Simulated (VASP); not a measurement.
# Ag in VASP: further runs, part 2 of 2

VASP 6.6.1. Earlier steps stand in the parts before.

**5. Relaxation of the atoms, PBE**

Contents of INCAR:

```
  PREC = Accurate
  ENCUT = 520
  EDIFF = 1E-6
  ISMEAR = -1
  SIGMA = 0.05
  LREAL = F
  LASPH = T
  NELM = 60
  ALGO = Normal
  ISIF = 2
  LWAVE = F
  LCHARG = F
  LDIPOL = T
  IDIPOL = 3
  DIPOL = 0.5 0.5 0.500
  GGA = PE
  IBRION = 2
  NSW = 32
  EDIFFG = -0.01
  KPAR = 4
```

Contents of KPOINTS:

```
regular mesh
0
Gamma
  14 14 1
```

Contents of POSCAR:

```
Ag
1.0
    2.9322829450      0.0000000000      0.0000000000
   -1.4661414725      2.5394315215      0.0000000000
    0.0000000000      0.0000000000     25.5768000000
Ag
5
Direct
    0.8333333333      0.1666666667      0.3142252351
    0.1666666667      0.8333333333      0.4073356663
    0.5000000000      0.5000000000      0.5000000004
    0.8333333333      0.1666666667      0.5926643334
    0.1666666667      0.8333333333      0.6857747647
```

Potentials or basis: VASP PAW PBE potentials, release 64 (Ag).

On the command line:

```console
$ cat potpaw_PBE.64/Ag/POTCAR > POTCAR
$ mpirun -np 4 vasp_std > vasp.out
```

OUTCAR:

```text
PREC = Accurate
   ENCUT = 520
   EDIFF = 1E-6
   ISMEAR = -1
   LREAL = F
   LASPH = T
   NELM = 60
   ISIF = 2
   GGA = PE
   IBRION = 2
   NSW = 32
   EDIFFG = -0.01

 ion  position               nearest neighbor table
   1  0.833  0.167  0.314-   2 2.92   2 2.92   2 2.92
   2  0.167  0.833  0.407-   3 2.91   3 2.91   3 2.91   1 2.92   1 2.92   1 2.92
   3  0.500  0.500  0.500-   4 2.91   4 2.91   4 2.91   2 2.91   2 2.91   2 2.91
   4  0.833  0.167  0.593-   3 2.91   3 2.91   3 2.91   5 2.92   5 2.92   5 2.92
   5  0.167  0.833  0.686-   4 2.92   4 2.92   4 2.92

  LATTYP: Found a hexagonal cell.
 ALAT       =     2.9322829450
 C/A-ratio  =     8.7224870450

  Lattice vectors:

 A1 = (   2.9322829450,   0.0000000000,   0.0000000000)
 A2 = (  -1.4661414725,   2.5394315215,   0.0000000000)
 A3 = (   0.0000000000,   0.0000000000,  25.5768000000)

Analysis of symmetry for initial positions (statically):
=====================================================================
 Subroutine PRICEL returns:
 Original cell was already a primitive cell.

 Routine SETGRP: Setting up the symmetry group for a
 hexagonal supercell.

 Subroutine GETGRP returns: Found 12 space group operations
 (whereof  4 operations were pure point group operations)
 out of a pool of 24 trial point group operations.

The static configuration has the point symmetry C_2h.
 The point group associated with its full space group is D_3d.

Analysis of symmetry for dynamics (positions and initial velocities):
=====================================================================
 Subroutine PRICEL returns:
 Original cell was already a primitive cell.

 Routine SETGRP: Setting up the symmetry group for a
 hexagonal supercell.

 Subroutine GETGRP returns: Found 12 space group operations
 (whereof  4 operations were pure point group operations)
 out of a pool of 24 trial point group operations.

The dynamic configuration has the point symmetry C_2h.
 The point group associated with its full space group is D_3d.

 Subroutine INISYM returns: Found 12 space group operations
 (whereof  4 operations are pure point group operations),
 and found     1 'primitive' translations
[... 129 lines left out ...]
   LEPSILON=     F    determine dielectric tensor
   LRPA    =     F    only Hartree local field effects (RPA)
 conjugate gradient relaxation of ions
 non-spin polarized calculation
  energy-cutoff  :      520.00
  volume of cell :      190.45
 maximum number of plane-waves:      5243
 NGX is ok and might be reduce to    24

 number of electron      55.0000016 magnetization

 dipolmoment           0.000000      0.000000      0.000000 electrons x Angstroem

 Free energy of the ion-electron system (eV)
  ---------------------------------------------------
  ext. energy  EPLUGINS =         0.00000000
  ---------------------------------------------------
  free energy    TOTEN  =       -12.89576446 eV

  energy without entropy =      -12.88238084  energy(sigma->0) =      -12.88907265

 E-fermi :   1.3444     XC(G=0):  -6.2201

 val. band max:        1.2665379149   @ k =   0.0714   0.0714   0.0000
 cond. band min:       1.3636715939   @ k =   0.5000   0.0000   0.0000
 fundamental gap:      0.0971336790
 Fermi energy:         1.3443537953

 k-point     1 :       0.0000    0.0000    0.0000
  band No.  band energies     occupation
      1      -5.9128      2.00000
      2      -5.2622      2.00000
      3      -4.7771      2.00000
      4      -4.5836      2.00000
      5      -4.5682      2.00000
      6      -3.3397      2.00000
[... 853 lines left out ...]
     32       6.0080      0.00000
     33       6.4552      0.00000

------------------------ aborting loop because EDIFF is reached ----------------------------------------

 vacuum level on the upper side and lower side of the slab       (xc-potential included)        -0.158        -0.158

  FORCE on cell =-STRESS in cart. coord.  units (eV):
  Direction    XX          YY          ZZ          XY          YZ          ZX
  --------------------------------------------------------------------------------------
  -------------------------------------------------------------------------------------
  Total       -0.6642922     -0.6642922     -0.0729385      0.0000000     -0.0000000      0.0000000
  in kB       -5.5883182     -5.5883182     -0.6135906      0.0000000     -0.0000000      0.0000000
  external PRESSURE =      -3.9300757 kB  Pullay stress =       0.0000000 kB

 VOLUME and BASIS-vectors are now :
 -----------------------------------------------------------------------------
  energy-cutoff  :      520.00
  volume of cell :      190.45
      direct lattice vectors                 reciprocal lattice vectors
     2.932282945  0.000000000  0.000000000     0.341031210  0.196894461  0.000000000
    -1.466141472  2.539431522  0.000000000     0.000000000  0.393788921  0.000000000
     0.000000000  0.000000000 25.576800000     0.000000000  0.000000000  0.039097933

 POSITION                                       TOTAL-FORCE (eV/Angst)
 -----------------------------------------------------------------------------------
      2.19921      0.42324      8.03688         0.000000      0.000000      0.006122
     -0.73307      2.11619     10.41834         0.000000     -0.000000     -0.004399
      0.73307      1.26972     12.78840        -0.000000      0.000000      0.000000
      2.19921      0.42324     15.15846        -0.000000      0.000000      0.004399
     -0.73307      2.11619     17.53992        -0.000000      0.000000     -0.006122
 -----------------------------------------------------------------------------------
    total drift:                               -0.000000      0.000000      0.000002

  FREE ENERGIE OF THE ION-ELECTRON SYSTEM (eV)
  ---------------------------------------------------
  free  energy   TOTEN  =       -12.8957644643 eV

  energy  without entropy=      -12.8823808420  energy(sigma->0) =      -12.88907265

 reached required accuracy - stopping structural energy minimisation

 vacuum level on the upper side and lower side of the slab         5.668         5.668
```

OSZICAR:

```text
N       E                     dE             d eps       ncg     rms          rms(c)
DAV:   1     0.348564454698E+03    0.34856E+03   -0.26109E+04  1584   0.146E+03
DAV:   2    -0.348573177838E+01   -0.35205E+03   -0.34065E+03  1787   0.316E+02
DAV:   3    -0.138369938476E+02   -0.10351E+02   -0.10145E+02  1772   0.545E+01
[... 13 lines left out ...]
DAV:  17    -0.128957518640E+02   -0.90445E-05   -0.93375E-07  1148   0.573E-03    0.138E-03
DAV:  18    -0.128957566925E+02   -0.48285E-05   -0.30668E-07  1136   0.334E-03    0.302E-04
DAV:  19    -0.128957606745E+02   -0.39819E-05   -0.14335E-07  1073   0.799E-04    0.202E-04
DAV:  20    -0.128957638781E+02   -0.32036E-05   -0.13130E-07  1050   0.712E-04    0.764E-05
DAV:  21    -0.128957644643E+02   -0.58624E-06   -0.17912E-08  1030   0.290E-04
   1 F= -.12895764E+02 E0= -.12889073E+02  d E =-.128958E+02
```

CONTCAR:

```text
Ag
   1.00000000000000
     2.9322829449999999    0.0000000000000000    0.0000000000000000
    -1.4661414724999999    2.5394315215000001    0.0000000000000000
     0.0000000000000000    0.0000000000000000   25.5767999999999986
  Ag
     5
Direct
     0.8333333332999970    0.1666666667000030    0.3142252350999968
     0.1666666667000030    0.8333333332999970    0.4073356662999998
     0.5000000000000000    0.5000000000000000    0.5000000004000000
     0.8333333332999970    0.1666666667000030    0.5926643334000019
     0.1666666667000030    0.8333333332999970    0.6857747646999997

  0.00000000E+00  0.00000000E+00  0.00000000E+00
  0.00000000E+00  0.00000000E+00  0.00000000E+00
  0.00000000E+00  0.00000000E+00  0.00000000E+00
  0.00000000E+00  0.00000000E+00  0.00000000E+00
  0.00000000E+00  0.00000000E+00  0.00000000E+00
```

Run time: 1.8 min. Hardware: 4 MPI ranks of Oxide Virtual Turin-like, shared host; peak memory 0.36 GiB.

What came out:

```
Free energy                  : -12.8958 eV
Largest force after relaxing : 0.006 eV/Å
Band gap on the k mesh       : zero (an odd number of electrons rules out a gap without spin polarisation)
```

Forces in eV/Å, atoms in the order of the input:
```
Ag   0.000  0.000  0.006
Ag   0.000  0.000 -0.004
Ag   0.000  0.000  0.000
Ag   0.000  0.000  0.004
Ag   0.000  0.000 -0.006
```

Final structure:
```
Ag
1.0
     2.93228    0.00000    0.00000
    -1.46614    2.53943    0.00000
     0.00000    0.00000   25.57680
Ag
5
Direct
  0.83333 0.16667 0.31423
  0.16667 0.83333 0.40734
  0.50000 0.50000 0.50000
  0.83333 0.16667 0.59266
  0.16667 0.83333 0.68577
```

Levels at points of the mesh, in eV from the Fermi level:
| k point | band 24 | band 25 | band 26 | band 27 | band 28 | band 29 | band 30 | band 31 | band 32 | band 33 |
| --- | --- | --- | --- | --- | --- | --- | --- | --- | --- | --- |
| (0.00, 0.00, 0.00) | -3.45 | -3.20 | -3.20 | -3.01 | -3.01 | -2.67 | -0.65 | 0.27 | 3.91 | 4.34 |
| (0.50, 0.00, 0.00) | -2.76 | -2.74 | 0.02 | 0.63 | 1.10 | 1.44 | 1.62 | 3.68 | 4.25 | 4.76 |

Caveat: the relaxation stopped at its first step, so nothing moved.

**6. Overview**

```tsv
task	cell	cutoff (eV)	dipole correction	gap on the mesh (eV)	largest force (eV/Å)
single point	as given, atomic positions A	400	yes	none	0.04
single point	as given, atomic positions B	400	yes	none	0.01
single point	as given, atomic positions B	400	no	none	0.01
relaxation of the atoms	atoms relaxed, atomic positions B	520	yes	none	0.01
```

Alike in all rows: level PBE; potentials or basis VASP PAW PBE potentials, release 64 (Ag); no spin polarisation; k mesh 14 × 14 × 1; smearing fermi-dirac 0.05 eV.

Caveats: there is no dipole correction, which matters where the two faces differ (at least some runs); the relaxation stopped at its first step, so nothing moved (at least some runs).

Absolute energies hang on the potentials; compare differences alone.

The gap in the log of VASP goes by the Fermi energy; the results here count the filled bands.